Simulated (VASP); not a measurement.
# Pd (Im-3m) in VASP: single point with PBEsol

Aim: the single point of Pd with PBEsol.

All numbers are computed with VASP 6.6.1; they aren't measurements. Logs are shortened: lines on timing, memory, paths and dates and some standing lists are left out, and cuts for length are marked.

## (1) The cell of the first run

The structure is cubic, space group Im-3m (No. 229). The conventional cell has a = 3.084 Å, b = 3.084 Å, c = 3.084 Å, α = 90.00°, β = 90.00°, γ = 90.00°. Within 3.5 Å of Pd (site symmetry m-3m) lie 14 Pd at 2.67 to 3.08 Å.

This isn't the form of Pd at room conditions, which is fcc.

## (2) Single point, PBEsol

INCAR reads:

```
PREC = Accurate
ENCUT = 500
EDIFF = 1E-6
ISMEAR = -1
SIGMA = 0.08
LREAL = F
LASPH = T
NELM = 120
ALGO = Normal
ISIF = 2
LWAVE = F
LCHARG = F
GGA = PS
NBANDS = 11
GGA_COMPAT = F
```

KPOINTS reads:

```
regular mesh
0
Gamma
  17 17 17
```

POSCAR reads:

```
Pd
1.0
   -1.5421354748      1.5421354748      1.5421354748
    1.5421354748     -1.5421354748      1.5421354748
    1.5421354748      1.5421354748     -1.5421354748
Pd
1
Direct
    0.0000000000      0.0000000000      0.0000000000
```

Potentials or basis: VASP PAW PBE potentials, release 64 (Pd).

Started as:

```console
$ cat potpaw_PBE.64/Pd/POTCAR > POTCAR
$ mpirun -np 1 vasp_std > vasp.out
```

OUTCAR:

```text
PREC = Accurate
   ENCUT = 500
   EDIFF = 1E-6
   ISMEAR = -1
   LREAL = F
   LASPH = T
   NELM = 120
   ISIF = 2
   GGA = PS

 ion  position               nearest neighbor table
   1  0.000  0.000  0.000-

  LATTYP: Found a body centered cubic cell.
 ALAT       =     3.0842709496

  Lattice vectors:

 A1 = (  -1.5421354748,   1.5421354748,   1.5421354748)
 A2 = (   1.5421354748,  -1.5421354748,   1.5421354748)
 A3 = (   1.5421354748,   1.5421354748,  -1.5421354748)

Analysis of symmetry for initial positions (statically):
=====================================================================
 Subroutine PRICEL returns:
 Original cell was already a primitive cell.

 Routine SETGRP: Setting up the symmetry group for a
 body centered cubic supercell.

 Subroutine GETGRP returns: Found 48 space group operations
 (whereof 48 operations were pure point group operations)
 out of a pool of 48 trial point group operations.

The static configuration has the point symmetry O_h .

Analysis of symmetry for dynamics (positions and initial velocities):
=====================================================================
 Subroutine PRICEL returns:
 Original cell was already a primitive cell.

 Routine SETGRP: Setting up the symmetry group for a
 body centered cubic supercell.

 Subroutine GETGRP returns: Found 48 space group operations
 (whereof 48 operations were pure point group operations)
 out of a pool of 48 trial point group operations.

The dynamic configuration has the point symmetry O_h .

 Subroutine INISYM returns: Found 48 space group operations
 (whereof 48 operations are pure point group operations),
 and found     1 'primitive' translations

----------------------------------------------------------------------------------------

                                     Primitive cell

  volume of cell :      14.6699

  direct lattice vectors                    reciprocal lattice vectors
    -1.542135475  1.542135475  1.542135475     0.000000000  0.324225730  0.324225730
     1.542135475 -1.542135475  1.542135475     0.324225730  0.000000000  0.324225730
     1.542135475  1.542135475 -1.542135475     0.324225730  0.324225730  0.000000000

  length of vectors
     2.671056995  2.671056995  2.671056995     0.458524425  0.458524425  0.458524425

  position of ions in fractional coordinates (direct lattice)
     0.000000000  0.000000000  0.000000000

  ion indices of the primitive-cell ions
   primitive index   ion index
                 1           1
[... 78 lines left out ...]
   ISIF   =      2    stress and relaxation
   ISYM   =      2    0-nonsym 1-usesym 2-fastsym
   POTIM  = 0.5000    time-step for ionic-motion
   TEBEG  =    0.0;   TEEND  =   0.0 temperature during run
   PSTRESS=    0.0 pullay stress
   NELECT =      10.0000    total number of electrons
   NUPDOWN=      -1.0000    fix difference up-down
   EMIN   =  10.00;   EMAX   =-10.00  energy-range for DOS
   EFERMI =   0.00;   METHOD = LEGACY
   ISMEAR =    -1;   SIGMA  =   0.08  broadening in eV -4-tet -1-fermi 0-gaus
   EFERMI_NEDOS =   21; number of points for ismear=-14 and -15
   IALGO  =     38    algorithm
   IMIX   =      4    mixing-type and parameters
     AMIX     =   0.40;   BMIX     =  1.00
     AMIX_MAG =   1.60;   BMIX_MAG =  1.00
  volume/ion in A,a.u.               =      14.67        99.00
  Fermi-wavevector in a.u.,A,eV,Ry     =   1.440784  2.722688 28.243782  2.075859
  Thomas-Fermi vector in A             =   2.559490
   LORBIT       =      0    0 simple, 1 ext, 2 COOP (PROOUT), +10 PAW based schemes
   GGA     = PS    functional components
   LHFCALC =     F    Hartree Fock is set to
   AEXX    =    0.0000 exact exchange contribution
   IVDW    =     0    specifies the selected vdW correction
   LEPSILON=     F    determine dielectric tensor
   LRPA    =     F    only Hartree local field effects (RPA)
 non-spin polarized calculation
  energy-cutoff  :      500.00
  volume of cell :       14.67
 maximum number of plane-waves:       382
   NGX =  9   NGY =  9   NGZ =  9

 number of electron      10.0000000 magnetization

 number of electron       9.9999999 magnetization

 Free energy of the ion-electron system (eV)
  ---------------------------------------------------
  ext. energy  EPLUGINS =         0.00000000
  ---------------------------------------------------
  free energy    TOTEN  =        -5.91868884 eV

  energy without entropy =       -5.89216950  energy(sigma->0) =       -5.90542917

 E-fermi :   9.6859     XC(G=0): -13.4094

 val. band max:        9.6776525485   @ k =  -0.4118   0.4118   0.2941
 cond. band min:       9.7473194516   @ k =  -0.2941   0.3529   0.0588
 fundamental gap:      0.0696669031
 Fermi energy:         9.6859297388

 k-point     1 :       0.0000    0.0000    0.0000
  band No.  band energies     occupation
      1       2.4378      2.00000
      2       6.7060      2.00000
      3       6.7060      2.00000
      4       6.7060      2.00000
      5       8.7454      1.99998
      6       8.7454      1.99998
      7      29.0466      0.00000
      8      29.0466      0.00000
      9      29.0466      0.00000
     10      35.9653      0.00000
     11      37.6996      0.00000
[... 309 lines left out ...]
 k-point    24 :       0.1765    0.1765    0.0000
  band No.  band energies     occupation
      1       4.9073      2.00000
      2       6.1514      2.00000
      3       6.3576      2.00000
      4       8.2665      2.00000
      5       8.9600      1.99977
      6       9.6270      1.35227
      7      24.8472      0.00000
      8      25.0877      0.00000
      9      29.2961      0.00000
     10      31.4483      0.00000
     11      35.6764      0.00000

 [... further k-points ...]

------------------------ aborting loop because EDIFF is reached ----------------------------------------

  FORCE on cell =-STRESS in cart. coord.  units (eV):
  Direction    XX          YY          ZZ          XY          YZ          ZX
  --------------------------------------------------------------------------------------
  -------------------------------------------------------------------------------------
  Total       -0.0217079     -0.0217079     -0.0217079      0.0000000     -0.0000000     -0.0000000
  in kB       -2.3708278     -2.3708278     -2.3708278      0.0000000     -0.0000000     -0.0000000
  external PRESSURE =      -2.3708278 kB  Pullay stress =       0.0000000 kB

 VOLUME and BASIS-vectors are now :
 -----------------------------------------------------------------------------
  energy-cutoff  :      500.00
  volume of cell :       14.67
      direct lattice vectors                 reciprocal lattice vectors
    -1.542135475  1.542135475  1.542135475     0.000000000  0.324225730  0.324225730
     1.542135475 -1.542135475  1.542135475     0.324225730  0.000000000  0.324225730
     1.542135475  1.542135475 -1.542135475     0.324225730  0.324225730  0.000000000

 POSITION                                       TOTAL-FORCE (eV/Angst)
 -----------------------------------------------------------------------------------
      0.00000      0.00000      0.00000         0.000000      0.000000      0.000000
 -----------------------------------------------------------------------------------
    total drift:                                0.000000     -0.000000      0.000000

  FREE ENERGIE OF THE ION-ELECTRON SYSTEM (eV)
  ---------------------------------------------------
  free  energy   TOTEN  =        -5.9186888415 eV

  energy  without entropy=       -5.8921695012  energy(sigma->0) =       -5.90542917
```

OSZICAR:

```text
N       E                     dE             d eps       ncg     rms          rms(c)
DAV:   1     0.406575290766E+02    0.40658E+02   -0.50558E+03  3662   0.830E+02
DAV:   2    -0.575315329022E+01   -0.46411E+02   -0.45024E+02  4085   0.179E+02
DAV:   3    -0.628319127053E+01   -0.53004E+00   -0.52938E+00  4353   0.207E+01
DAV:   4    -0.628539333157E+01   -0.22021E-02   -0.22018E-02  4436   0.140E+00
DAV:   5    -0.628541564362E+01   -0.22312E-04   -0.22311E-04  4580   0.126E-01    0.835E+00
DAV:   6    -0.593572343817E+01    0.34969E+00   -0.13949E+00  4473   0.964E+00    0.376E+00
DAV:   7    -0.592323914183E+01    0.12484E-01   -0.20867E-02  4688   0.104E+00    0.198E+00
DAV:   8    -0.591870202287E+01    0.45371E-02   -0.14829E-03  4511   0.348E-01    0.107E-01
DAV:   9    -0.591868498358E+01    0.17039E-04   -0.63476E-05  4720   0.719E-02    0.198E-02
DAV:  10    -0.591868920656E+01   -0.42230E-05   -0.27954E-06  4494   0.165E-02    0.629E-03
DAV:  11    -0.591868884147E+01    0.36509E-06   -0.36419E-08  3018   0.188E-03
   1 F= -.59186888E+01 E0= -.59054292E+01  d E =-.265193E-01
```

stdout:

```text
POSCAR found type information on POSCAR Pd
 POSCAR found :  1 types and       1 ions
 scaLAPACK will be used
 -----------------------------------------------------------------------------
|                                                                             |
|                                                                             |
|     You enforced a specific xc type in the INCAR file but a different       |
|     I HOPE YOU KNOW WHAT YOU ARE DOING!                                     |
|                                                                             |
 -----------------------------------------------------------------------------

 LDA part: xc-table for (Slater+PW92), standard interpolation
 POSCAR, INCAR and KPOINTS ok, starting setup
 FFT: planning ... GRIDC
 FFT: planning ... GRID_SOFT
 FFT: planning ... GRID
 WAVECAR not read
 entering main loop
```

Run time: 17 s. Hardware: 1 thread of Intel Xeon (Emerald Rapids), shared host; peak memory 0.14 GiB.

What came out:

- Free energy: -5.9187 eV
- Pressure: -0.2 GPa
- Band gap on the k mesh: zero (bands 5 and 6 overlap by 1.65 eV)

Levels at points of the mesh, in eV from the Fermi level:
```tsv
k point	band 2	band 3	band 4	band 5	band 6	band 7	band 8	band 9
(0.00, 0.00, 0.00)	-2.98	-2.98	-2.98	-0.94	-0.94	19.36	19.36	19.36
```

Caveat: the PAW data sets were made with another functional, which shifts forces and pressure a little.

The gap in the log of VASP goes by the Fermi energy; the results here count the filled bands.